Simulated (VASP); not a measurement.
The system is Pt.

```
Pt
1.0
    -1.58145    1.58145    1.58145
     1.58145   -1.58145    1.58145
     3.16289    3.16289    0.00000
Pt
2
Direct
  0.97738 0.97703 0.99538
  0.52262 0.52297 0.50462
```

```yaml
Program: VASP 6.6.1
Task: relaxation of cell and atoms
Functional: PBE
Potentials_or_basis: VASP PAW PBE potentials, release 64 (Pt)
Cutoff: 600 eV
k_mesh: 14 × 14 × 8
Occupations: gaussian, width 0.15 eV
Spin: no spin polarisation
```

At the start: pressure 1.1 GPa; volume 15.82 Å³/atom.

Q: How do energy, volume and symmetry change on relaxing?

A: Over 43 steps the energy falls by 120.0 meV/atom and the volume is 15.78 Å³/atom (-0.2 %); space group Cmcm (No. 63, to 0.1 Å) before, I4/mmm (No. 139, to 0.1 Å).

Step by step:
```tsv
step	energy change (eV)	largest force (eV/Å)	pressure (GPa)	volume (Å³)
1	0.0000	0.7750	1.09	31.64
3	-0.0305	0.3291	-3.22	32.12
5	-0.0460	0.2745	1.65	31.43
7	-0.0543	0.1192	0.13	31.60
9	-0.0588	0.1486	-1.13	31.77
11	-0.0637	0.2377	-0.66	31.70
13	-0.0959	0.7151	1.93	31.37
15	-0.1129	1.0871	4.37	31.12
17	-0.1153	1.2557	5.60	31.01
19	-0.1169	1.2990	5.79	30.99
21	-0.1184	1.4820	6.89	30.93
23	-0.1209	1.4040	6.31	30.97
25	-0.1364	1.3256	5.31	31.07
27	-0.1815	1.0317	1.66	31.49
29	-0.2001	0.7385	-1.68	31.97
31	-0.2216	0.5084	-0.34	31.70
33	-0.2379	0.1038	0.56	31.51
35	-0.2386	0.0835	-0.20	31.60
37	-0.2391	0.0834	0.50	31.51
39	-0.2396	0.0523	0.06	31.57
41	-0.2399	0.0210	-0.36	31.62
43	-0.2400	0.0088	0.02	31.57
```

Final structure:
```cif
data_structure
_symmetry_space_group_name_H-M 'P 1'
_symmetry_Int_Tables_number 1
_cell_length_a 2.7659
_cell_length_b 2.7659
_cell_length_c 4.7999
_cell_angle_alpha 90.012
_cell_angle_beta 89.983
_cell_angle_gamma 120.711
_cell_volume 31.57
loop_
_atom_site_label
_atom_site_type_symbol
_atom_site_fract_x
_atom_site_fract_y
_atom_site_fract_z
_atom_site_occupancy
Pt1 Pt 0.00015 0.99969 0.00007 1
Pt2 Pt 0.49985 0.50031 0.49993 1
```

Timing: the PBE cell relaxation behind this (2 atoms in its input) took 48 min of wall time on one MPI rank of Intel Xeon 6975P-C (Granite Rapids). Command: `mpirun -np 1 vasp_std > vasp.out`. The host was shared with other jobs, which can slow a run.
